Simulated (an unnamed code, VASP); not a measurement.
# One calculation of SiO2, two programs

Contents of INCAR:

```
ALGO = Normal
EDIFF = 1E-6
ENCUT = 600
GGA = CA
GGA_COMPAT = F
ISIF = 2
ISMEAR = 0
LASPH = T
LCHARG = T
LELF = T
LREAL = F
LVHAR = T
LWAVE = F
NBANDS = 25
NELM = 120
PREC = Accurate
SIGMA = 0.05
```

Contents of KPOINTS:

```
k-points
0
Gamma
  6 6 8
```

The input POSCAR:

```
SiO2
1.0
    4.1548619926      0.0000000000      0.0000000000
    0.0000000000      4.1548619926      0.0000000000
    0.0000000000      0.0000000000      2.6614337312
Si O
2 4
Direct
    0.5000000000      0.5000000000      0.5000000000
    0.0000000000      0.0000000000      0.0000000000
    0.6944352006      0.7223542988     -0.2179276505
    0.1944352006      0.8055647994      0.5000000000
    0.3055647994      0.3055647994      0.0000000000
    0.8055647994      0.1944352006      0.5000000000
```

Input for the unnamed code:

```yaml
crystal:
  lattice:
    - [4.1548619926, 0.0, 0.0]
    - [0.0, 4.1548619926, 0.0]
    - [0.0, 0.0, 2.6614337312]
  atoms:
    - { symbol: Si, position: [0.5, 0.5, 0.5] }
    - { symbol: Si, position: [0.0, 0.0, 0.0] }
    - { symbol: O, position: [0.6944352006, 0.7223542988, -0.2179276505] }
    - { symbol: O, position: [0.1944352006, 0.8055647994, 0.5] }
    - { symbol: O, position: [0.3055647994, 0.3055647994, 0.0] }
    - { symbol: O, position: [0.8055647994, 0.1944352006, 0.5] }
basis:
  ecutwfc: 420
kpoints:
  mp_grid: { grid: [6, 6, 8] }
hamiltonian:
  xc: lda
  pseudopotentials: { kind: paw, paw: { folder: soft_1 } }
scf:
  occupations: { method: gaussian, width: 0.05 }
output:
  forces: true
  stress: true
  eigenvalues: true
```

Alike in both runs: task single point; functional LDA; k mesh 6 × 6 × 8; occupations gaussian, width 0.05 eV; no spin polarisation.

|  | VASP | unnamed code |
| --- | --- | --- |
| version | VASP 6.6.1 | unnamed code |
| potentials or method | VASP PAW LDA potentials, release 64 (Si, O), cutoff 600 eV | scalar-relativistic, plane waves, PAW |
| valence electrons in the cell | 32 | 32 |

The unnamed code gave:

- gap on the k mesh at the Fermi level (eV): 4.39
- least direct gap on the mesh (eV): 4.39
- pressure (GPa): 21.8
- traceless stress, the component that is largest in VASP (GPa): 17.78
- rms of the force components (eV/Å): 3.541

**Question.** Estimate VASP's values.

**Answer.** gap on the k mesh at the Fermi level (eV): 4.37; least direct gap on the mesh (eV): 4.37; pressure (GPa): 22.2; traceless stress, the component that is largest in VASP (GPa): 17.70; rms of the force components (eV/Å): 3.552.

The unnamed code warns that its potentials were made for another functional, while VASP's fit it. LDA's correlation is that of Perdew and Zunger in VASP and of Perdew and Wang (1992) in the unnamed code. Atom by atom the forces differ by 0.027 eV/Å (rms over components).

How long it took:

- unnamed code: 18 s of wall time on 2 threads of an Arm Neoverse N1, started by `dft run input.yaml --threads 2 --pin off --max-ram 4096MiB --backend cpu --events-out ev --progress --plain --runs-dir out`.

Each time is that of a single run on a shared host, so it is rough. A run may also have computed things that aren't shown. The unnamed code was a development build.
